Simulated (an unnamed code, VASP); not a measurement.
Two plane-wave programs on ScAl2P3

```
CELL_PARAMETERS angstrom
2.70913 1.56411 4.01969
-2.70913 1.56411 4.01969
0.00000 -3.12823 4.01969
ATOMIC_POSITIONS crystal
Sc 0.50000 0.50000 0.50000
Al 0.13246 0.13246 0.13246
Al 0.86754 0.86754 0.86754
P 0.50000 0.00000 0.50000
P 0.00000 0.50000 0.50000
P 0.50000 0.50000 0.00000
```

Change from the starting cell: species swapped into the Er2Fe3Cu type (R-3m, No. 166).

Alike in both runs: functional PBE; k mesh 6 × 6 × 6; occupations gaussian, width 0.1 eV; no spin polarisation.

The unnamed code relaxed the structure, and its values are those at the end. VASP's run is a single point on that final structure, the one shown.

|  | VASP | unnamed code |
| --- | --- | --- |
| version | VASP 6.6.1 | unnamed code |
| potentials or method | VASP PAW PBE potentials, release 64 (Sc_sv, Al, P) | scalar-relativistic, plane waves, PAW |
| plane-wave cutoff (eV) | 520 | 420 |
| valence electrons in the cell | 32 | 32 |

|  | VASP | unnamed code | unnamed code less VASP |
| --- | --- | --- | --- |
| gap on the k mesh at the Fermi level (eV) | none | none | - |
| pressure (GPa) | 0.1 | 0.1 | -0.06 |
| rms of the force components (eV/Å) | 0.012 | 0.012 | +0.0004 |

A gap of «none» marks a metal or a gap that the smearing closes.

How long it took:

|  | unnamed code | VASP |
| --- | --- | --- |
| wall time | 90 s | not given |
| run on | 1 thread | 1 core |
| processor | Intel Xeon at 2.5 GHz (Skylake/Cascade Lake) | Intel Xeon 6975P-C (Granite Rapids) |
| launch command | `dft run input.yaml --threads 1 --pin off --max-ram 2560MiB --backend cpu --events-out ev --progress --plain --runs-dir out` | `mpirun -np 1 vasp_std > vasp.out` |

Each time is that of a single run on a host shared with other jobs, which can slow it. The unnamed code's time covers its whole relaxation, of 7 steps. The unnamed code was a development build.
